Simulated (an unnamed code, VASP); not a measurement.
Two plane-wave programs on Ge2P

Contents of INCAR:

```
SYSTEM = Ge2P
  ALGO = Normal
  EDIFF = 1E-6
  EDIFFG = -0.04
  ENCUT = 600
  GGA = PE
  IBRION = 2
  ISIF = 3
  ISMEAR = 0
  LASPH = .True.
  LCHARG = .False.
  LREAL = .False.
  LWAVE = .False.
  NELM = 80
  NSW = 90
  PREC = Accurate
  SIGMA = 0.1
```

Contents of KPOINTS:

```
k-points
0
Gamma
  6 6 6
  0 0 0
```

File POSCAR:

```
Ge2P
1.0
    1.7148437600      0.9900655100      4.7116869300
   -1.7148437600      0.9900655100      4.7116869300
    0.0000000000     -1.9801310100      4.7116869300
Ge P
2 1
Direct
    0.7666081800      0.7666081800      0.7666081800
    0.2333918200      0.2333918200      0.2333918200
    0.0000000000      0.0000000000      0.0000000000
```

Input for the unnamed code:

```yaml
crystal:
  lattice:
    - [1.71484376, 0.99006551, 4.71168693]
    - [-1.71484376, 0.99006551, 4.71168693]
    - [0.0, -1.98013101, 4.71168693]
  atoms:
    - { symbol: Ge, position: [0.76660818, 0.76660818, 0.76660818] }
    - { symbol: Ge, position: [0.23339182, 0.23339182, 0.23339182] }
    - { symbol: P, position: [0.0, 0.0, 0.0] }
basis:
  ecutwfc: 420
kpoints:
  mp_grid: { grid: [6, 6, 6] }
hamiltonian:
  xc: pbe
scf:
  occupations: { method: gaussian, width: 0.1 }
  lower_state_search: "off"
output:
  forces: true
  stress: true
  eigenvalues: true
relax:
  adjacent_minimum: "off"
  f_tol: 0.04
  max_steps: 70
  cell: { stress_tol: 0.4 }
```

Alike in both runs: task relaxation of cell and atoms; functional PBE; k mesh 6 × 6 × 6; occupations gaussian, width 0.1 eV; no spin polarisation.

|  | VASP | unnamed code |
| --- | --- | --- |
| version | VASP 6.6.1 | unnamed code |
| potentials or method | VASP PAW PBE potentials, release 64 (Ge_d, P), cutoff 600 eV | scalar-relativistic, plane waves, PAW |
| valence electrons in the cell | 33 | 33 |

```csv
,VASP,unnamed code,unnamed code less VASP
"gap on the k mesh at the Fermi level, each at its own relaxed structure (eV)",none,none,-
relaxed volume (Å³/atom),19.09,19.01,-0.086
relaxed cell length with the largest relative difference (Å),5.512,5.493,-0.0187
```

A gap of «none» marks a metal or a gap that the smearing closes.

The k mesh is coarse, so the values compare programs but aren't converged. Noted on VASP's run: the volume moved by over 15 %.

Time and hardware:

|  | unnamed code | VASP |
| --- | --- | --- |
| wall time | 12 s | not given |
| run on | 1 thread | 1 core |
| processor | Arm Neoverse V1 | Intel Xeon Platinum 8259CL (Skylake/Cascade Lake) |
| launch command | `dft run input.yaml --threads 1 --pin off --max-ram 2048MiB --backend cpu --events-out ev --progress --plain --runs-dir out` | `mpirun -np 1 vasp_std > vasp.out` |

Each time is that of a single run on a host shared with other jobs, which can slow it. The unnamed code's time covers its whole relaxation, of 6 steps. The unnamed code was a development build.
